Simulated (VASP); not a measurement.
# Cd (P6_3/mmc) in VASP: single point with r2SCAN

Aim: the single point of Cd with r2SCAN.

All numbers are computed with VASP 6.6.1; they aren't measurements. Logs are shortened: lines on timing, memory, paths and dates and some standing lists are left out, and cuts for length are marked.

## 1. The cell of the first run

It takes space group P6_3/mmc (No. 194, hexagonal). The conventional cell has a = 2.918 Å, b = 2.918 Å, c = 5.503 Å, α = 90.00°, β = 90.00°, γ = 120.00°. Cd (site symmetry -6m2) has 12 Cd at 2.92 to 3.23 Å within 3.8 Å.

## 2. Single point, r2SCAN

POSCAR reads:

```
Cd
1.0
    2.9180596717      0.0000000000      0.0000000000
   -1.4590298358      2.5271138055      0.0000000000
    0.0000000000      0.0000000000      5.5029719036
Cd
2
Direct
    0.6666666667      0.3333333333      0.7500000000
    0.3333333333      0.6666666667      0.2500000000
```

INCAR.step1 reads:

```
PREC     = Accurate       # precision mode
ENCUT    = 700            # plane-wave cutoff, eV
ISMEAR   = -1             # smearing method
SIGMA    = 0.05           # smearing width, eV
LREAL    = False          # projectors in reciprocal space
LASPH    = True           # aspherical terms in the spheres
NELM     = 120            # most SCF steps
NBANDS   = 27             # bands
GGA      = PE             # functional
ALGO     = Normal         # electronic algorithm
EDIFF    = 1E-5           # SCF threshold, eV
LWAVE    = True           # write WAVECAR
LCHARG   = False          # write CHGCAR
GGA_COMPAT= False
```

INCAR.step2 reads:

```
PREC     = Accurate       # precision mode
ENCUT    = 700            # plane-wave cutoff, eV
EDIFF    = 1E-6           # SCF threshold, eV
ISMEAR   = -1             # smearing method
SIGMA    = 0.05           # smearing width, eV
LREAL    = False          # projectors in reciprocal space
LASPH    = True           # aspherical terms in the spheres
NELM     = 120            # most SCF steps
ALGO     = Normal         # electronic algorithm
ISIF     = 2              # what is computed and relaxed
LWAVE    = False          # write WAVECAR
LCHARG   = False          # write CHGCAR
METAGGA  = R2SCAN         # meta-GGA
LMIXTAU  = True         
NBANDS   = 27             # bands
ISTART   = 1            
GGA_COMPAT= False
```

KPOINTS reads:

```
regular mesh
0
Gamma
  10 10 5
```

Potentials or basis: VASP PAW PBE potentials, release 64 (Cd_sv_GW).

Run with:

```
$ cat potpaw_PBE.64/Cd_sv_GW/POTCAR > POTCAR
$ cp INCAR.step1 INCAR
$ mpirun -np 1 vasp_std > vasp.out
$ cp INCAR.step2 INCAR
$ mpirun -np 1 vasp_std > vasp.out
```

OUTCAR:

```text
PREC = Accurate
   ENCUT = 700
   EDIFF = 1E-6
   ISMEAR = -1
   LREAL = False
   LASPH = True
   NELM = 120
   ISIF = 2
   METAGGA = R2SCAN
   ISTART = 1

 ion  position               nearest neighbor table
   1  0.667  0.333  0.750-
   2  0.333  0.667  0.250-

  LATTYP: Found a hexagonal cell.
 ALAT       =     2.9180596717
 C/A-ratio  =     1.8858325472

  Lattice vectors:

 A1 = (   2.9180596717,   0.0000000000,   0.0000000000)
 A2 = (  -1.4590298358,   2.5271138055,   0.0000000000)
 A3 = (   0.0000000000,   0.0000000000,   5.5029719036)

Analysis of symmetry for initial positions (statically):
=====================================================================
 Subroutine PRICEL returns:
 Original cell was already a primitive cell.

 Routine SETGRP: Setting up the symmetry group for a
 hexagonal supercell.

 Subroutine GETGRP returns: Found 24 space group operations
 (whereof 12 operations were pure point group operations)
 out of a pool of 24 trial point group operations.

The static configuration has the point symmetry D_3d.
 The point group associated with its full space group is D_6h.

Analysis of symmetry for dynamics (positions and initial velocities):
=====================================================================
 Subroutine PRICEL returns:
 Original cell was already a primitive cell.

 Routine SETGRP: Setting up the symmetry group for a
 hexagonal supercell.

 Subroutine GETGRP returns: Found 24 space group operations
 (whereof 12 operations were pure point group operations)
 out of a pool of 24 trial point group operations.

The dynamic configuration has the point symmetry D_3d.
 The point group associated with its full space group is D_6h.

 Subroutine INISYM returns: Found 24 space group operations
 (whereof 12 operations are pure point group operations),
 and found     1 'primitive' translations

----------------------------------------------------------------------------------------

                                     Primitive cell

  volume of cell :      40.5804

  direct lattice vectors                    reciprocal lattice vectors
     2.918059672  0.000000000  0.000000000     0.342693472  0.197854168  0.000000000
    -1.459029836  2.527113805  0.000000000     0.000000000  0.395708336  0.000000000
     0.000000000  0.000000000  5.502971904     0.000000000  0.000000000  0.181719990

  length of vectors
     2.918059672  2.918059672  5.502971904     0.395708336  0.395708336  0.181719990

  position of ions in fractional coordinates (direct lattice)
     0.666666667  0.333333333  0.750000000
     0.333333333  0.666666667  0.250000000

  ion indices of the primitive-cell ions
   primitive index   ion index
                 1           1
                 2           2

----------------------------------------------------------------------------------------

 KPOINTS: regular mesh

Automatic generation of k-mesh.
 Grid dimensions read from file:
 generate k-points for:   10   10    5

 Generating k-lattice:

  Cartesian coordinates                     Fractional coordinates (reciprocal lattice)
     0.034269347  0.019785417  0.000000000     0.100000000 -0.000000000  0.000000000
     0.000000000  0.039570834  0.000000000     0.000000000  0.100000000  0.000000000
     0.000000000  0.000000000  0.036343998     0.000000000  0.000000000  0.200000000

  Length of vectors
     0.039570834  0.039570834  0.036343998

  Shift w.r.t. Gamma in fractional coordinates (k-lattice)
     0.000000000  0.000000000  0.000000000

 Subroutine IBZKPT returns following result:
 ===========================================

 Found     42 irreducible k-points:

 Following reciprocal coordinates:
            Coordinates               Weight
  0.000000  0.000000  0.000000      1.000000
  0.100000  0.000000  0.000000      6.000000
  0.200000  0.000000  0.000000      6.000000
  0.300000  0.000000  0.000000      6.000000
  0.400000  0.000000  0.000000      6.000000
  0.500000  0.000000  0.000000      3.000000
[... 16 lines left out ...]
  0.300000  0.100000  0.200000     24.000000
  0.400000  0.100000  0.200000     24.000000
 [... further k-points ...]
   k-points           NKPTS =     42   k-points in BZ     NKDIM =     42   number of bands    NBANDS=     27
   number of dos      NEDOS =    301   number of ions     NIONS =      2
   total plane-waves  NPLWV =  37632
   dimension x,y,z NGX =    28 NGY =   28 NGZ =   48
   dimension x,y,z NGXF=    56 NGYF=   56 NGZF=   96
   ions per type =               2
   NGX,Y,Z   is equivalent  to a cutoff of  15.95, 15.95, 14.50 a.u.
   NGXF,Y,Z  is equivalent  to a cutoff of  31.90, 31.90, 29.00 a.u.
 SYSTEM =  unknown system
   PREC   = accura    normal or accurate (medium, high low for compatibility)
   ISTART =      1    job   : 0-new  1-cont  2-samecut
   ICHARG =      0    charge: 1-file 2-atom 10-const
   ISPIN  =      1    spin polarized calculation?
   LNONCOLLINEAR =      F non collinear calculations
   LSORBIT =      F    spin-orbit coupling
   LASPH  =      T    aspherical Exc in radial PAW
   ENCUT  =  700.0 eV  51.45 Ry    7.17 a.u.   6.30  6.30 11.87*2*pi/ulx,y,z
   NELM   =    120;   NELMIN=  2; NELMDL=  0     # of ELM steps
   EDIFF  = 0.1E-05   stopping-criterion for ELM
   LREAL  =      F    real-space projection
   EDIFFG = 0.1E-04   stopping-criterion for IOM
   NSW    =      0    number of steps for IOM
   IBRION =     -1    ionic relax: 0-MD 1-quasi-New 2-CG
   NFREE  =      0    steps in history (QN), initial steepest desc. (CG)
   ISIF   =      2    stress and relaxation
   ISYM   =      2    0-nonsym 1-usesym 2-fastsym
   POTIM  = 0.5000    time-step for ionic-motion
   TEBEG  =    0.0;   TEEND  =   0.0 temperature during run
   PSTRESS=    0.0 pullay stress
   NELECT =      40.0000    total number of electrons
   NUPDOWN=      -1.0000    fix difference up-down
   EMIN   =  10.00;   EMAX   =-10.00  energy-range for DOS
   EFERMI =   0.00;   METHOD = LEGACY
   ISMEAR =    -1;   SIGMA  =   0.05  broadening in eV -4-tet -1-fermi 0-gaus
   EFERMI_NEDOS =   21; number of points for ismear=-14 and -15
   IALGO  =     38    algorithm
   IMIX   =      4    mixing-type and parameters
     AMIX     =   0.40;   BMIX     =  1.00
     AMIX_MAG =   1.60;   BMIX_MAG =  1.00
  volume/ion in A,a.u.               =      20.29       136.93
  Fermi-wavevector in a.u.,A,eV,Ry     =   1.629256  3.078848 36.116339  2.654476
  Thomas-Fermi vector in A             =   2.721752
   LORBIT       =      0    0 simple, 1 ext, 2 COOP (PROOUT), +10 PAW based schemes
   METAGGA = R2SCAN    functional components
   LHFCALC =     F    Hartree Fock is set to
   AEXX    =    0.0000 exact exchange contribution
   IVDW    =     0    specifies the selected vdW correction
   LEPSILON=     F    determine dielectric tensor
   LRPA    =     F    only Hartree local field effects (RPA)
 non-spin polarized calculation
  energy-cutoff  :      700.00
  volume of cell :       40.58
 maximum number of plane-waves:      1719
 NGX is ok and might be reduce to    28

 number of electron      40.0000009 magnetization

 Free energy of the ion-electron system (eV)
  ---------------------------------------------------
  ext. energy  EPLUGINS =         0.00000000
  ---------------------------------------------------
  free energy    TOTEN  =       -40.21878535 eV

  energy without entropy =      -40.21604940  energy(sigma->0) =      -40.21741738

 E-fermi :   7.0112     XC(G=0): -12.4818

 val. band max:        6.8548015696   @ k =   0.1000   0.0000   0.2000
 cond. band min:       7.0281968602   @ k =   0.3000   0.0000   0.0000
 fundamental gap:      0.1733952907
 Fermi energy:         7.0112421757

 k-point     1 :       0.0000    0.0000    0.0000
  band No.  band energies     occupation
      1     -99.1058      2.00000
      2     -99.1040      2.00000
      3     -59.2562      2.00000
      4     -59.2290      2.00000
      5     -59.1948      2.00000
      6     -59.1948      2.00000
[... 19 lines left out ...]
     26      23.3081      0.00000
     27      23.3628      0.00000

 k-point     2 :       0.1000    0.0000    0.0000
  band No.  band energies     occupation
      1     -99.1051      2.00000
      2     -99.1035      2.00000
      3     -59.2549      2.00000
      4     -59.2289      2.00000
      5     -59.2017      2.00000
      6     -59.1989      2.00000
[... 19 lines left out ...]
     26      23.2566      0.00000
     27      23.7253      0.00000

 k-point     3 :       0.2000    0.0000    0.0000
  band No.  band energies     occupation
      1     -99.1034      2.00000
      2     -99.1020      2.00000
      3     -59.2512      2.00000
      4     -59.2286      2.00000
      5     -59.2198      2.00000
      6     -59.2170      2.00000
[... 19 lines left out ...]
     26      20.8803      0.00000
     27      21.7016      0.00000

 k-point     4 :       0.3000    0.0000    0.0000
  band No.  band energies     occupation
      1     -99.1013      2.00000
      2     -99.1003      2.00000
      3     -59.2462      2.00000
      4     -59.2421      2.00000
      5     -59.2394      2.00000
      6     -59.2287      2.00000
[... 19 lines left out ...]
     26      21.1915      0.00000
     27      21.4296      0.00000

 k-point     5 :       0.4000    0.0000    0.0000
  band No.  band energies     occupation
      1     -99.0996      2.00000
      2     -99.0989      2.00000
      3     -59.2602      2.00000
      4     -59.2574      2.00000
      5     -59.2414      2.00000
      6     -59.2295      2.00000
[... 19 lines left out ...]
     26      21.0286      0.00000
     27      21.3586      0.00000

 k-point     6 :       0.5000    0.0000    0.0000
  band No.  band energies     occupation
      1     -99.0989      2.00000
      2     -99.0984      2.00000
      3     -59.2671      2.00000
      4     -59.2642      2.00000
      5     -59.2391      2.00000
      6     -59.2302      2.00000
[... 444 lines left out ...]
      1     -99.1038      2.00000
      2     -99.1026      2.00000
      3     -59.2502      2.00000
      4     -59.2311      2.00000
      5     -59.2131      2.00000
      6     -59.2113      2.00000
[... 19 lines left out ...]
     26      21.1521      0.00000
     27      23.7210      0.00000

 k-point    22 :       0.2000    0.1000    0.2000
  band No.  band energies     occupation
      1     -99.1020      2.00000
      2     -99.1010      2.00000
      3     -59.2466      2.00000
      4     -59.2332      2.00000
      5     -59.2315      2.00000
      6     -59.2280      2.00000
[... 19 lines left out ...]
     26      19.6504      0.00000
     27      21.5777      0.00000

 k-point    23 :       0.3000    0.1000    0.2000
  band No.  band energies     occupation
      1     -99.1001      2.00000
      2     -99.0994      2.00000
      3     -59.2522      2.00000
      4     -59.2499      2.00000
      5     -59.2407      2.00000
      6     -59.2300      2.00000
[... 19 lines left out ...]
     26      18.5631      0.00000
     27      20.6134      0.00000

 k-point    24 :       0.4000    0.1000    0.2000
  band No.  band energies     occupation
      1     -99.0988      2.00000
      2     -99.0984      2.00000
      3     -59.2636      2.00000
      4     -59.2612      2.00000
      5     -59.2379      2.00000
      6     -59.2307      2.00000
[... 19 lines left out ...]
     26      17.9579      0.00000
     27      21.3053      0.00000

 [... further k-points ...]

------------------------ aborting loop because EDIFF is reached ----------------------------------------

  FORCE on cell =-STRESS in cart. coord.  units (eV):
  Direction    XX          YY          ZZ          XY          YZ          ZX
  --------------------------------------------------------------------------------------
  -------------------------------------------------------------------------------------
  Total        1.4406582      1.4406582      0.8818020      0.0000000     -0.0000000      0.0000000
  in kB       56.8794365     56.8794365     34.8149201      0.0000000     -0.0000000      0.0000000
  external PRESSURE =      49.5245977 kB  Pullay stress =       0.0000000 kB

 VOLUME and BASIS-vectors are now :
 -----------------------------------------------------------------------------
  energy-cutoff  :      700.00
  volume of cell :       40.58
      direct lattice vectors                 reciprocal lattice vectors
     2.918059672  0.000000000  0.000000000     0.342693472  0.197854168  0.000000000
    -1.459029836  2.527113805  0.000000000     0.000000000  0.395708336  0.000000000
     0.000000000  0.000000000  5.502971904     0.000000000  0.000000000  0.181719990

 POSITION                                       TOTAL-FORCE (eV/Angst)
 -----------------------------------------------------------------------------------
      1.45903      0.84237      4.12723         0.000000     -0.000000     -0.000000
     -0.00000      1.68474      1.37574        -0.000000      0.000000      0.000000
 -----------------------------------------------------------------------------------
    total drift:                               -0.000000      0.000000      0.000000

  FREE ENERGIE OF THE ION-ELECTRON SYSTEM (eV)
  ---------------------------------------------------
  free  energy   TOTEN  =       -40.2187853505 eV

  energy  without entropy=      -40.2160494049  energy(sigma->0) =      -40.21741738
```

It took 8 min on 1 thread of AMD EPYC 7R43 (Zen 3), shared host; peak memory 0.2 GiB.

What came out:

* Free energy: -40.2188 eV
* Pressure: 5.0 GPa
* Band gap on the k mesh: zero (bands 20 and 21 overlap by 4.26 eV)

Stress tensor (GPa, compression positive):
```
5.69 0.00 0.00
0.00 5.69 0.00
0.00 0.00 3.48
```

Caveat: the cell stands under pressure; the PAW data sets were made with another functional, which shifts forces and pressure a little.

The gap in the log of VASP goes by the Fermi energy; the results here count the filled bands.